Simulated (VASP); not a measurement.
## CuSb2: single point with PBE

The system is CuSb2.

```xyz
3
Lattice="4.0320 0.0000 0.0000 -2.0160 3.4918 0.0524 0.0000 0.0744 4.9606" Properties=species:S:1:pos:R:3 pbc="T T T"
Cu    0.0000    0.0000    0.0000
Sb    0.0000    2.3471    1.3190
Sb    2.0160    1.2191    3.6939
```

```
Program             : VASP 6.6.1
Task                : single point
Functional          : PBE
Potentials or basis : VASP PAW PBE potentials, release 64 (Cu, Sb)
Cutoff              : 520 eV
k mesh              : 10 × 10 × 8
Occupations         : gaussian, width 0.05 eV
Spin                : no spin polarisation
```

* Pressure: 0.1 GPa
* Largest force: 0.114 eV/Å

Forces on the atoms (eV/Å):
```
Cu   0.000  0.000  0.000
Sb   0.000 -0.109  0.033
Sb   0.000  0.109 -0.033
```

Stress tensor (GPa, compression positive):
```
 0.91  0.00  0.00
 0.00 -0.56 -1.03
 0.00 -1.03 -0.10
```

Levels at points of the mesh, in eV from the Fermi level:
```csv
k point,band 8,band 9,band 10,band 11,band 12,band 13,band 14,band 15
"(0.00, 0.00, 0.00)",-2.71,0.88,0.88,1.15,1.29,3.44,4.48,4.82
"(0.50, 0.00, 0.00)",-2.41,-2.40,-2.16,-1.68,0.18,2.98,3.25,6.15
"(0.00, 0.50, 0.00)",-2.35,-2.32,-2.32,-1.62,0.05,3.02,3.28,6.18
"(0.00, 0.00, 0.50)",0.27,0.45,0.58,0.80,1.90,2.17,4.72,5.02
"(0.50, 0.00, 0.50)",-3.29,-3.10,-1.07,0.43,1.02,1.34,5.89,6.11
"(0.00, 0.50, 0.50)",-3.28,-3.08,-1.07,0.44,1.13,1.30,5.48,6.38
```

It took 4.1 min on 1 thread of Oxide Virtual Turin-like Processor, with other jobs on the host, peak memory 0.37 GiB.

Caveat: spin-orbit coupling is left out, which moves the levels of the heavy elements.
